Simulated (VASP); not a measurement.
Input of a VASP 6.6.1 run:

File INCAR:

```
  PREC = Accurate
  ENCUT = 600
  EDIFF = 1E-6
  ISMEAR = 0
  SIGMA = 0.1
  LREAL = False
  LASPH = True
  NELM = 200
  ALGO = Normal
  ISIF = 2
  LWAVE = False
  LCHARG = False
  GGA = PE
  NBANDS = 30
  GGA_COMPAT = False
  LMAXMIX = 6
```

File KPOINTS:

```
regular mesh
0
Gamma
  6 6 4
```

The input POSCAR:

```
SmO5
1.0
    4.4770843279      0.0000000000      0.0000000000
   -2.2385421640      3.8772687629      0.0000000000
    0.0000000000      0.0000000000      4.4007279925
Sm O
1 5
Direct
    0.0000000000      0.0000000000      1.1030086810
    0.0000000000      0.0000000000      0.6025920492
    0.3333333333      0.6666666667      0.2549277443
    0.6666666667      0.3333333333      0.2549277443
    0.3333333333      0.6666666667     -0.0489257044
    0.6666666667      0.3333333333     -0.0489257044
```

Potentials or basis: VASP PAW PBE potentials, release 64 (Sm_3, O), 4f in core.

Run with:

```sh
$ cat potpaw_PBE.64/Sm_3/POTCAR potpaw_PBE.64/O/POTCAR > POTCAR
$ mpirun -np 1 vasp_std > vasp.out
```

(1) What does it give for the band gap on the k mesh?

(2) Predict the largest force.

(3) Estimate the pressure.

Answers

(1) zero (an odd number of electrons rules out a gap without spin polarisation).

(2) 0.503 eV/Å.

(3) 1.0 GPa.

Caveat: spin-orbit coupling is left out, which moves the levels of the heavy elements; the 4f electrons are frozen in the core, so they carry no moment and show no levels; an odd number of electrons without spin polarisation forces a metal; a magnetic or distorted state may lie lower; the run has no spin polarisation.

The PBE single point behind this (6 atoms in its input) took 82 s of wall time on one MPI rank of Intel Xeon Platinum 8259CL (Skylake/Cascade Lake). The host was shared with other jobs.
